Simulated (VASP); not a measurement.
Input of a VASP 6.6.1 run:

The input INCAR:

```
PREC = Accurate
ENCUT = 400
EDIFF = 1E-6
ISMEAR = 0
SIGMA = 0.05
LREAL = False
LASPH = True
NELM = 120
ALGO = Normal
ISIF = 2
LWAVE = False
LCHARG = True
LDIPOL = True
IDIPOL = 3
DIPOL = 0.5 0.5 0.400
GGA = PE
IVDW = 12
LELF = True
LVHAR = True
LVACPOTAV = True
NBANDS = 26
GGA_COMPAT = False
NELMDL = -8
```

Contents of KPOINTS:

```
Automatic mesh
0
Gamma
  6 6 1
```

POSCAR

```
GaSb
1.0
    4.3491655765      0.0000000000      0.0000000000
   -2.1745827882      3.7664878745      0.0000000000
    0.0000000000      0.0000000000     18.9102903910
Ga Sb
2 2
Direct
    0.3333333333      0.6666666667      0.2752546411
    0.5000000000      1.0000000000      0.5610855345
    0.6666666667      0.3333333333      0.2379656741
    0.8333333333      0.6666666667      0.5237965674
```

Potentials or basis: VASP PAW PBE potentials, release 64 (Ga_d, Sb).

Command:

```bash
$ cat potpaw_PBE.64/Ga_d/POTCAR potpaw_PBE.64/Sb/POTCAR > POTCAR
$ mpirun -np 1 vasp_std > vasp.out
```

Task: What does it give for the band gap on the k mesh?

Result: 0.43 eV, direct.

Task: Estimate the dispersion energy per atom.

Result: -0.169 eV.

Task: Estimate the largest force.

Result: 0.092 eV/Å.

Forces on the atoms (eV/Å):
```
Ga   0.000  0.004  0.074
Ga   0.000 -0.003  0.007
Sb   0.000 -0.009  0.011
Sb   0.000  0.008 -0.092
```

Caveat: spin-orbit coupling is left out, which moves the levels of the heavy elements.

Time and hardware: the PBE+D3(BJ) single point behind this (4 atoms in its input) needed 2 min on one MPI rank of Intel Xeon Platinum 8259CL (Skylake/Cascade Lake). The host was shared with other jobs, which can slow a run.
